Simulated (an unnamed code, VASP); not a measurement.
Two plane-wave programs on MoS2

INCAR

```
SYSTEM = MoS2
  ALGO = Normal
  EDIFF = 1E-6
  EDIFFG = -0.01
  ENCUT = 600
  GGA = RE
  IBRION = 2
  ISIF = 3
  ISMEAR = -1
  LASPH = .TRUE.
  LCHARG = .FALSE.
  LREAL = .FALSE.
  LWAVE = .FALSE.
  NELM = 80
  NSW = 60
  PREC = Accurate
  SIGMA = 0.05
```

File KPOINTS:

```
k-points
0
G
  10 10 3
  0 0 0
```

Contents of POSCAR:

```
MoS2
1.0
    3.1690000000      0.0000000000      0.0000000000
   -1.5845000000      2.7444345046      0.0000000000
    0.0000000000      0.0000000000     12.3240000000
Mo S
2 4
Direct
    0.6666666667      0.3333333333      0.7500000000
    0.3333333333      0.6666666667      0.2500000000
    0.6666666667      0.3333333333      0.3770000000
    0.3333333333      0.6666666667      0.8770000000
    0.6666666667      0.3333333333      0.1230000000
    0.3333333333      0.6666666667      0.6230000000
```

Contents of input.yaml:

```yaml
crystal:
  lattice:
    - [3.169, 0.0, 0.0]
    - [-1.5845, 2.7444345046, 0.0]
    - [0.0, 0.0, 12.324]
  atoms:
    - { symbol: Mo, position: [0.6666666667, 0.3333333333, 0.75] }
    - { symbol: Mo, position: [0.3333333333, 0.6666666667, 0.25] }
    - { symbol: S, position: [0.6666666667, 0.3333333333, 0.377] }
    - { symbol: S, position: [0.3333333333, 0.6666666667, 0.877] }
    - { symbol: S, position: [0.6666666667, 0.3333333333, 0.123] }
    - { symbol: S, position: [0.3333333333, 0.6666666667, 0.623] }
hamiltonian:
  xc: revpbe
  pseudopotentials: { kind: paw }
kpoints:
  mp_grid: { grid: [10, 10, 3] }
scf:
  occupations: { method: fermi_dirac, width: 0.05 }
output:
  forces: true
  stress: true
  write_density: true
  write_potential: true
  elf: true
  volumetric_format: npy
relax:
  f_tol: 0.01
  max_steps: 40
  cell: { stress_tol: 0.05 }
```

Alike in both runs: task relaxation of cell and atoms; functional revPBE; k mesh 10 × 10 × 3; occupations fermi-dirac, width 0.05 eV; no spin polarisation.

|  | VASP | unnamed code |
| --- | --- | --- |
| version | VASP 6.6.1 | unnamed code |
| potentials or method | VASP PAW PBE potentials, release 64 (Mo_sv, S) | unnamed-code PAW |
| plane-wave cutoff (eV) | 600 | 420 |
| valence electrons in the cell | 52 | 52 |

|  | VASP | unnamed code | unnamed code less VASP |
| --- | --- | --- | --- |
| gap on the k mesh at the Fermi level, each at its own relaxed structure (eV) | 1.57 | 1.65 | +0.075 |
| relaxed volume (Å³/atom) | 22.96 | 26.01 | +3.042 |
| relaxed length of the cell vector where the two differ most in proportion (Å) | 15.518 | 17.557 | +2.0393 |

VASP's potentials were made for PBE, not for revPBE. One of these differences is far larger than is usual between the two programs; its cause wasn't traced.

Noted on VASP's run: the volume moved by over 15 %. Noted on the unnamed code's run: the volume moved by over 15 %; odd divisions of the mesh miss points on the zone boundary, where band edges often lie, so the gap on the mesh can be too wide; the plane-wave basis is chosen anew once the cell has moved, so the energies of steps on either side of that aren't comparable.

How long it took:

- unnamed code: 166 s of wall time on 2 threads of an Intel Xeon at 2.5 GHz (Skylake/Cascade Lake), started by `dft run input.yaml --threads 2 --pin off --max-ram 5632MiB --backend cpu --events-out ev --progress --plain --runs-dir out`.

Each run was timed once on a shared host, so it is rough. The unnamed code's time covers its whole relaxation, of 21 steps. The unnamed code was a development build. These times show the scale of the cost.
